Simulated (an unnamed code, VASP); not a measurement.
## In2SbN in VASP and in the unnamed code

```
In Sb N
1.0
     4.35398    0.00000    0.00000
     0.00000    4.35398    0.00000
     0.00000    0.00000    6.13441
In Sb N
2 1 1
Direct
  0.00000 0.50000 0.23337
  0.50000 0.00000 0.76663
  0.00000 0.00000 0.00000
  0.50000 0.50000 0.50000
```

Change from the starting cell: species swapped into the AlInSb2 type (P-4m2, No. 115).

Alike in both runs: task relaxation of cell and atoms; functional PBE; k mesh 4 × 4 × 4; occupations gaussian, width 0.1 eV; no spin polarisation.

```csv
,VASP,unnamed code
version,VASP 6.6.1,unnamed code
potentials or method,"VASP PAW PBE potentials, release 64 (In_d, Sb, N)","scalar-relativistic, plane waves, PAW"
plane-wave cutoff (eV),600,420
valence electrons in the cell,36,46
```

The unnamed code gave:

- gap on the k mesh at the Fermi level, each at its own relaxed structure (eV): none
- relaxed volume (Å³/atom): 24.31
- relaxed length of the cell vector where the two differ most in proportion (Å): 3.682

Q: Estimate VASP's values.

A: gap on the k mesh at the Fermi level, each at its own relaxed structure (eV): none; relaxed volume (Å³/atom): 24.35; relaxed length of the cell vector where the two differ most in proportion (Å): 3.684.

A gap of «none» marks a metal or a gap that the smearing closes. VASP's potentials hold 36 valence electrons a cell and the unnamed code's 46, so a difference there can come from the potentials and not from the codes.

The k mesh is coarse, so the values compare programs but aren't converged. Spin-orbit coupling is off throughout. Noted on VASP's run: the volume moved by over 15 %.

How long it took:

- unnamed code: 153 s of wall time on 1 thread of an Intel Xeon at 2.5 GHz (Skylake/Cascade Lake), started by `dft run input.yaml --threads 1 --pin off --max-ram 2560MiB --backend cpu --events-out ev --progress --plain --runs-dir out`.

Each run was timed once on a host shared with other jobs, which can slow it. The unnamed code's time covers its whole relaxation, of 14 steps. The unnamed code was a development build. These times show the scale of the cost.
